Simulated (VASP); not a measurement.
# Eu (Pm-3m) in VASP: notebook

Eu is run at these levels: LDA, r2SCAN; tasks: electric field gradients.

Program: VASP 6.6.1. These are calculated values, not measurements. Logs are shortened: lines on timing, memory, paths and dates and some standing lists are left out, and cuts for length are marked.

## 1. The cell of the first run

The structure is cubic, space group Pm-3m (No. 221). The conventional cell has a = 3.493 Å, b = 3.493 Å, c = 3.493 Å, α = 90.00°, β = 90.00°, γ = 90.00°. Within 4.6 Å of Eu (site symmetry m-3m) lie 6 Eu at 3.49 Å.

This isn't the form of Eu at room conditions, which is bcc.

## 2. Electric field gradients, LDA, collinear spin, ferromagnetic start

INCAR

```
  PREC = Accurate
  ENCUT = 520
  EDIFF = 1E-8
  ISMEAR = -1
  SIGMA = 0.05
  LREAL = F
  LASPH = T
  NELM = 150
  ALGO = Normal
  ISIF = 2
  LWAVE = F
  LCHARG = F
  ISPIN = 2
  MAGMOM = 7
  LORBIT = 11
  LMAXMIX = 6
  GGA = CA
  LEFG = T
  NBANDS = 18
```

KPOINTS

```
regular mesh
0
Gamma
  11 11 11
```

POSCAR

```
Eu
1.0
    3.4929783778      0.0000000000      0.0000000000
    0.0000000000      3.4929783778      0.0000000000
    0.0000000000      0.0000000000      3.4929783778
Eu
1
Direct
    0.0000000000      0.0000000000      0.0000000000
```

Potentials or basis: VASP PAW PBE potentials, release 64 (Eu).

The run is started by

```
$ cat potpaw_PBE.64/Eu/POTCAR > POTCAR
$ mpirun -np 1 vasp_std > vasp.out
```

OUTCAR:

```text
PREC = Accurate
   ENCUT = 520
   EDIFF = 1E-8
   ISMEAR = -1
   LREAL = F
   LASPH = T
   NELM = 150
   ISIF = 2
   ISPIN = 2
   LORBIT = 11
   GGA = CA

 ion  position               nearest neighbor table
   1  0.000  0.000  0.000-

  LATTYP: Found a simple cubic cell.
 ALAT       =     3.4929783778

  Lattice vectors:

 A1 = (   3.4929783778,   0.0000000000,   0.0000000000)
 A2 = (   0.0000000000,   3.4929783778,   0.0000000000)
 A3 = (   0.0000000000,   0.0000000000,   3.4929783778)

Analysis of symmetry for initial positions (statically):
=====================================================================
 Subroutine PRICEL returns:
 Original cell was already a primitive cell.

 Routine SETGRP: Setting up the symmetry group for a
 simple cubic supercell.

 Subroutine GETGRP returns: Found 48 space group operations
 (whereof 48 operations were pure point group operations)
 out of a pool of 48 trial point group operations.

The static configuration has the point symmetry O_h .

Analysis of symmetry for dynamics (positions and initial velocities):
=====================================================================
 Subroutine PRICEL returns:
 Original cell was already a primitive cell.

 Routine SETGRP: Setting up the symmetry group for a
 simple cubic supercell.

 Subroutine GETGRP returns: Found 48 space group operations
 (whereof 48 operations were pure point group operations)
 out of a pool of 48 trial point group operations.

The dynamic configuration has the point symmetry O_h .

Analysis of structural, dynamic, and magnetic symmetry:
=====================================================================
 Subroutine PRICEL returns:
 Original cell was already a primitive cell.

 Routine SETGRP: Setting up the symmetry group for a
 simple cubic supercell.

 Subroutine GETGRP returns: Found 48 space group operations
 (whereof 48 operations were pure point group operations)
 out of a pool of 48 trial point group operations.

The overall configuration has the point symmetry O_h .

 Subroutine INISYM returns: Found 48 space group operations
 (whereof 48 operations are pure point group operations),
 and found     1 'primitive' translations

----------------------------------------------------------------------------------------

                                     Primitive cell

  volume of cell :      42.6175

  direct lattice vectors                    reciprocal lattice vectors
     3.492978378  0.000000000  0.000000000     0.286288632  0.000000000  0.000000000
     0.000000000  3.492978378  0.000000000     0.000000000  0.286288632  0.000000000
     0.000000000  0.000000000  3.492978378     0.000000000  0.000000000  0.286288632

  length of vectors
     3.492978378  3.492978378  3.492978378     0.286288632  0.286288632  0.286288632

  position of ions in fractional coordinates (direct lattice)
     0.000000000  0.000000000  0.000000000

  ion indices of the primitive-cell ions
   primitive index   ion index
                 1           1

----------------------------------------------------------------------------------------

 KPOINTS: regular mesh

Automatic generation of k-mesh.
 Grid dimensions read from file:
 generate k-points for:   11   11   11

 Generating k-lattice:

  Cartesian coordinates                     Fractional coordinates (reciprocal lattice)
     0.026026239  0.000000000  0.000000000     0.090909091  0.000000000  0.000000000
     0.000000000  0.026026239  0.000000000     0.000000000  0.090909091  0.000000000
     0.000000000  0.000000000  0.026026239     0.000000000  0.000000000  0.090909091
[... 39 lines left out ...]
   k-points           NKPTS =     56   k-points in BZ     NKDIM =     56   number of bands    NBANDS=     18
   number of dos      NEDOS =    301   number of ions     NIONS =      1
   total plane-waves  NPLWV =  21952
   dimension x,y,z NGX =    28 NGY =   28 NGZ =   28
   dimension x,y,z NGXF=    56 NGYF=   56 NGZF=   56
   ions per type =               1
   NGX,Y,Z   is equivalent  to a cutoff of  13.33, 13.33, 13.33 a.u.
   NGXF,Y,Z  is equivalent  to a cutoff of  26.65, 26.65, 26.65 a.u.
 SYSTEM =  unknown system
   PREC   = accura    normal or accurate (medium, high low for compatibility)
   ISTART =      0    job   : 0-new  1-cont  2-samecut
   ICHARG =      2    charge: 1-file 2-atom 10-const
   ISPIN  =      2    spin polarized calculation?
   LNONCOLLINEAR =      F non collinear calculations
   LSORBIT =      F    spin-orbit coupling
   LASPH  =      T    aspherical Exc in radial PAW
   ENCUT  =  520.0 eV  38.22 Ry    6.18 a.u.   6.49  6.49  6.49*2*pi/ulx,y,z
   NELM   =    150;   NELMIN=  2; NELMDL= -5     # of ELM steps
   EDIFF  = 0.1E-07   stopping-criterion for ELM
   LREAL  =      F    real-space projection
   EDIFFG = 0.1E-06   stopping-criterion for IOM
   NSW    =      0    number of steps for IOM
   IBRION =     -1    ionic relax: 0-MD 1-quasi-New 2-CG
   NFREE  =      0    steps in history (QN), initial steepest desc. (CG)
   ISIF   =      2    stress and relaxation
   ISYM   =      2    0-nonsym 1-usesym 2-fastsym
   POTIM  = 0.5000    time-step for ionic-motion
   TEBEG  =    0.0;   TEEND  =   0.0 temperature during run
   PSTRESS=    0.0 pullay stress
   NELECT =      17.0000    total number of electrons
   NUPDOWN=      -1.0000    fix difference up-down
   EMIN   =  10.00;   EMAX   =-10.00  energy-range for DOS
   EFERMI =   0.00;   METHOD = LEGACY
   ISMEAR =    -1;   SIGMA  =   0.05  broadening in eV -4-tet -1-fermi 0-gaus
   EFERMI_NEDOS =   21; number of points for ismear=-14 and -15
   IALGO  =     38    algorithm
   IMIX   =      4    mixing-type and parameters
     AMIX     =   0.40;   BMIX     =  1.00
     AMIX_MAG =   1.60;   BMIX_MAG =  1.00
  volume/ion in A,a.u.               =      42.62       287.60
  Fermi-wavevector in a.u.,A,eV,Ry     =   1.205115  2.277338 19.759778  1.452303
  Thomas-Fermi vector in A             =   2.340821
   LORBIT       =     11    0 simple, 1 ext, 2 COOP (PROOUT), +10 PAW based schemes
   GGA     = CA    functional components
   LHFCALC =     F    Hartree Fock is set to
   AEXX    =    0.0000 exact exchange contribution
   IVDW    =     0    specifies the selected vdW correction
   LEPSILON=     F    determine dielectric tensor
   LRPA    =     F    only Hartree local field effects (RPA)
 spin polarized calculation
  energy-cutoff  :      520.00
  volume of cell :       42.62
 maximum number of plane-waves:      1189
 NGX is ok and might be reduce to    28
   NGX = 13   NGY = 13   NGZ = 13

 number of electron      16.9999993 magnetization       7.2226065

 Free energy of the ion-electron system (eV)
  ---------------------------------------------------
  ext. energy  EPLUGINS =         0.00000000
  ---------------------------------------------------
  free energy    TOTEN  =       -10.94100422 eV

  energy without entropy =      -10.92796711  energy(sigma->0) =      -10.93448567

 E-fermi :   1.5823     XC(G=0):  -9.0168

 val. band max:        1.5814610440   @ k =   0.3636   0.3636   0.0000
 cond. band min:       1.5945321909   @ k =   0.1818   0.0909   0.0000
 fundamental gap:      0.0130711469
 Fermi energy:         1.5823360156

 spin component 1

 k-point     1 :       0.0000    0.0000    0.0000
  band No.  band energies     occupation
      1     -39.8687      1.00000
      2     -18.4859      1.00000
      3     -18.4859      1.00000
      4     -18.4859      1.00000
      5      -2.3948      1.00000
      6       1.1082      0.99992
[... 493 lines left out ...]
     17       6.5887      0.00000
     18       9.1340      0.00000

 [... further k-points ...]

 spin component 2

 k-point     1 :       0.0000    0.0000    0.0000
  band No.  band energies     occupation
      1     -37.0330      1.00000
      2     -16.2868      1.00000
      3     -16.2868      1.00000
      4     -16.2868      1.00000
      5      -1.8013      1.00000
      6       2.1646      0.00001
[... 493 lines left out ...]
     17       7.8477      0.00000
     18      10.1847      0.00000

 [... further k-points ...]
[... 5 lines left out ...]
  --------------------------------------------------------------------------------------
  -------------------------------------------------------------------------------------
  Total       -0.7157800     -0.7157800     -0.7157800      0.0000000     -0.0000000      0.0000000
  in kB      -26.9093048    -26.9093048    -26.9093048      0.0000000     -0.0000000      0.0000000
  external PRESSURE =     -26.9093048 kB  Pullay stress =       0.0000000 kB

 VOLUME and BASIS-vectors are now :
 -----------------------------------------------------------------------------
  energy-cutoff  :      520.00
  volume of cell :       42.62
      direct lattice vectors                 reciprocal lattice vectors
     3.492978378  0.000000000  0.000000000     0.286288632  0.000000000  0.000000000
     0.000000000  3.492978378  0.000000000     0.000000000  0.286288632  0.000000000
     0.000000000  0.000000000  3.492978378     0.000000000  0.000000000  0.286288632

 POSITION                                       TOTAL-FORCE (eV/Angst)
 -----------------------------------------------------------------------------------
      0.00000      0.00000      0.00000         0.000000      0.000000      0.000000
 -----------------------------------------------------------------------------------
    total drift:                               -0.000000     -0.000000     -0.000000

  FREE ENERGIE OF THE ION-ELECTRON SYSTEM (eV)
  ---------------------------------------------------
  free  energy   TOTEN  =       -10.9410042245 eV

  energy  without entropy=      -10.9279671116  energy(sigma->0) =      -10.93448567

 Electric field gradients (V/A^2)
---------------------------------------------------------------------
 ion       V_xx      V_yy      V_zz      V_xy      V_xz      V_yz
---------------------------------------------------------------------
   1       0.000    -0.000     0.000    -0.000    -0.000     0.000
---------------------------------------------------------------------

 Electric field gradients after diagonalization (V/A^2)
 (convention: |V_zz| > |V_xx| > |V_yy|)
----------------------------------------------------------------------
 ion       V_xx      V_yy      V_zz     asymmetry (V_yy - V_xx)/ V_zz
----------------------------------------------------------------------
   1       0.000    -0.000     0.000      -0.226
----------------------------------------------------------------------

           NMR quadrupolar parameters

 Cq : quadrupolar parameter    Cq=e*Q*V_zz/h
 eta: asymmetry parameters     (V_yy - V_xx)/ V_zz
 Q  : nuclear electric quadrupole moment in mb (millibarn)
----------------------------------------------------------------------
 ion       Cq(MHz)       eta       Q (mb)
----------------------------------------------------------------------
   1       0.000      -0.226       1.000
----------------------------------------------------------------------

 total charge

# of ion       s       p       d       f       tot
--------------------------------------------------
    1        2.080   5.644   0.346   6.651  14.721

 magnetization (x)

# of ion       s       p       d       f       tot
--------------------------------------------------
    1        0.007  -0.081   0.146   6.647   6.718
```

Wall time 50 s (1 thread of Intel Xeon 6975P-C (Granite Rapids), shared host); peak memory 0.21 GiB.

What came out:

| Property | Result |
| --- | --- |
| Free energy | -10.9410 eV |
| Pressure | -2.7 GPa |
| Net moment | 7.22 μB per cell |
| Site moments | Eu +6.72 μB |
| Largest electric field gradient by atom | zero within the noise of the run |
| Valence electrons inside the program's atomic spheres | Eu 14.72 |

Levels at points of the mesh, in eV from the Fermi level:
Spin up:
| k point | band 8 | band 9 | band 10 | band 11 | band 12 | band 13 | band 14 | band 15 | band 16 | band 17 |
| --- | --- | --- | --- | --- | --- | --- | --- | --- | --- | --- |
| (0.00, 0.00, 0.00) | -0.47 | -0.43 | -0.43 | -0.43 | -0.34 | -0.32 | -0.32 | 5.41 | 5.41 | 5.41 |
Spin down:
```csv
k point,band 3,band 4,band 5,band 6,band 7,band 8
"(0.00, 0.00, 0.00)",-17.87,-17.87,-3.38,0.58,0.58,3.85
```

Caveat: the PAW data sets were made with another functional, which shifts forces and pressure a little; spin-orbit coupling is left out, which moves the levels of the heavy elements; semilocal functionals describe open f shells poorly, which spoils levels, moments and volumes. The state reached can hang on the start; a lower one may exist.

## 3. Electric field gradients, r2SCAN, collinear spin, ferromagnetic start (40.91 Å³/atom)

This run uses another cell than the first one, of 40.91 Å³/atom.

POSCAR

```
Eu
1.0
    3.4457701803      0.0000000000      0.0000000000
    0.0000000000      3.4457701803      0.0000000000
    0.0000000000      0.0000000000      3.4457701803
Eu
1
Direct
    0.0000000000      0.0000000000      0.0000000000
```

INCAR.step1

```
PREC = Accurate
ENCUT = 520
ISMEAR = -1
SIGMA = 0.05
LREAL = False
LASPH = True
NELM = 150
ISPIN = 2
MAGMOM = 7
LMAXMIX = 6
NBANDS = 18
GGA = PE
ALGO = Normal
EDIFF = 1E-4
LWAVE = True
LCHARG = False
```

INCAR.step2

```
PREC = Accurate
ENCUT = 520
EDIFF = 1E-8
ISMEAR = -1
SIGMA = 0.05
LREAL = False
LASPH = True
NELM = 150
ALGO = Normal
ISIF = 2
LWAVE = False
LCHARG = False
ISPIN = 2
MAGMOM = 7
LORBIT = 11
LMAXMIX = 6
METAGGA = R2SCAN
LMIXTAU = True
LEFG = True
NBANDS = 18
ISTART = 1
```

KPOINTS

```
Automatic mesh
0
Gamma
  11 11 11
```

Potentials or basis: VASP PAW PBE potentials, release 64 (Eu).

The run is started by

```
$ cat potpaw_PBE.64/Eu/POTCAR > POTCAR
$ cp INCAR.step1 INCAR
$ mpirun -np 1 vasp_std > vasp.out
$ cp INCAR.step2 INCAR
$ mpirun -np 1 vasp_std > vasp.out
```

OUTCAR:

```text
PREC = Accurate
   ENCUT = 520
   EDIFF = 1E-8
   ISMEAR = -1
   LREAL = False
   LASPH = True
   NELM = 150
   ISIF = 2
   ISPIN = 2
   LORBIT = 11
   METAGGA = R2SCAN
   ISTART = 1

 ion  position               nearest neighbor table
   1  0.000  0.000  0.000-

  LATTYP: Found a simple cubic cell.
 ALAT       =     3.4457701803

  Lattice vectors:

 A1 = (   3.4457701803,   0.0000000000,   0.0000000000)
 A2 = (   0.0000000000,   3.4457701803,   0.0000000000)
 A3 = (   0.0000000000,   0.0000000000,   3.4457701803)

Analysis of symmetry for initial positions (statically):
=====================================================================
 Subroutine PRICEL returns:
 Original cell was already a primitive cell.

 Routine SETGRP: Setting up the symmetry group for a
 simple cubic supercell.

 Subroutine GETGRP returns: Found 48 space group operations
 (whereof 48 operations were pure point group operations)
[... 1216 lines left out ...]
     0.000000000  0.000000000  3.445770180     0.000000000  0.000000000  0.290210881

 POSITION                                       TOTAL-FORCE (eV/Angst)
 -----------------------------------------------------------------------------------
      0.00000      0.00000      0.00000         0.000000      0.000000      0.000000
 -----------------------------------------------------------------------------------
    total drift:                               -0.000000     -0.000000     -0.000000

  FREE ENERGIE OF THE ION-ELECTRON SYSTEM (eV)
  ---------------------------------------------------
  free  energy   TOTEN  =       -39.2855156569 eV

  energy  without entropy=      -39.2757875588  energy(sigma->0) =      -39.28065161

 Electric field gradients (V/A^2)
---------------------------------------------------------------------
 ion       V_xx      V_yy      V_zz      V_xy      V_xz      V_yz
---------------------------------------------------------------------
   1       0.000    -0.000    -0.000    -0.000     0.000    -0.000
---------------------------------------------------------------------

 Electric field gradients after diagonalization (V/A^2)
 (convention: |V_zz| > |V_xx| > |V_yy|)
----------------------------------------------------------------------
 ion       V_xx      V_yy      V_zz     asymmetry (V_yy - V_xx)/ V_zz
----------------------------------------------------------------------
   1       0.000    -0.000    -0.000       0.280
----------------------------------------------------------------------

           NMR quadrupolar parameters

 Cq : quadrupolar parameter    Cq=e*Q*V_zz/h
 eta: asymmetry parameters     (V_yy - V_xx)/ V_zz
 Q  : nuclear electric quadrupole moment in mb (millibarn)
----------------------------------------------------------------------
 ion       Cq(MHz)       eta       Q (mb)
----------------------------------------------------------------------
   1      -0.000       0.280       1.000
----------------------------------------------------------------------

 total charge

# of ion       s       p       d       f       tot
--------------------------------------------------
    1        2.083   5.752   0.331   6.688  14.854

 magnetization (x)

# of ion       s       p       d       f       tot
--------------------------------------------------
    1       -0.002  -0.184   0.128   6.683   6.624
```

OSZICAR.step1:

```text
N       E                     dE             d eps       ncg     rms          rms(c)
DAV:   1     0.102917651921E+03    0.10292E+03   -0.66246E+03  4928   0.421E+03
DAV:   2     0.706465978564E+01   -0.95853E+02   -0.84781E+02  5174   0.281E+02
DAV:   3    -0.702372858902E+01   -0.14088E+02   -0.13778E+02  5982   0.974E+01
DAV:   4    -0.862210296971E+01   -0.15984E+01   -0.15861E+01  7908   0.250E+01
DAV:   5    -0.869832449256E+01   -0.76222E-01   -0.76118E-01  6880   0.649E+00    0.287E+01
DAV:   6    -0.120526886869E+02   -0.33544E+01   -0.29306E+00  5580   0.174E+01    0.199E+01
DAV:   7    -0.110662598330E+02    0.98643E+00   -0.15320E+00  6134   0.229E+01    0.117E+01
DAV:   8    -0.110455674560E+02    0.20692E-01   -0.96605E-01  5728   0.217E+01    0.585E+00
DAV:   9    -0.110485849859E+02   -0.30175E-02   -0.11603E-01  7014   0.605E+00    0.262E+00
DAV:  10    -0.110289609909E+02    0.19624E-01   -0.32676E-02  6164   0.335E+00    0.153E+00
DAV:  11    -0.110309916638E+02   -0.20307E-02   -0.94226E-03  7532   0.164E+00    0.167E+00
DAV:  12    -0.110294569640E+02    0.15347E-02   -0.31851E-03  7044   0.930E-01    0.694E-01
DAV:  13    -0.110295275401E+02   -0.70576E-04   -0.10058E-03  6794   0.614E-01    0.217E-01
DAV:  14    -0.110296008586E+02   -0.73318E-04   -0.15243E-04  5196   0.150E-01
   1 F= -.11029601E+02 E0= -.11024213E+02  d E =-.107759E-01  mag=     7.1657
```

Run time: 4 min. Hardware: 1 thread of Intel Xeon 6975P-C (Granite Rapids), shared host; peak memory 0.23 GiB.

Results:

| Quantity | Value |
| --- | --- |
| Free energy | -39.2855 eV |
| Pressure | -0.2 GPa |
| Net moment | 7.17 μB per cell |
| Site moments | Eu +6.62 μB |
| Largest electric field gradient by atom | zero within the noise of the run |
| Valence electrons inside the program's atomic spheres | Eu 14.85 |

Levels at points of the mesh, in eV from the Fermi level:
Spin up:
```
           k point  band 9  band 10  band 11  band 12  band 13  band 14  band 15  band 16
(0.00, 0.00, 0.00)   -0.57    -0.57    -0.57    -0.52    -0.25    -0.25     5.81     5.81
```
Spin down:
```
           k point  band 3  band 4  band 5  band 6  band 7  band 8
(0.00, 0.00, 0.00)  -18.41  -18.41   -3.44    1.09    1.09    5.67
```

Caveat: the PAW data sets were made with another functional, which shifts forces and pressure a little; spin-orbit coupling is left out, which moves the levels of the heavy elements; semilocal functionals describe open f shells poorly, which spoils levels, moments and volumes. The state reached can hang on the start; a lower one may exist.

(Part 1 of 2 ends here.)
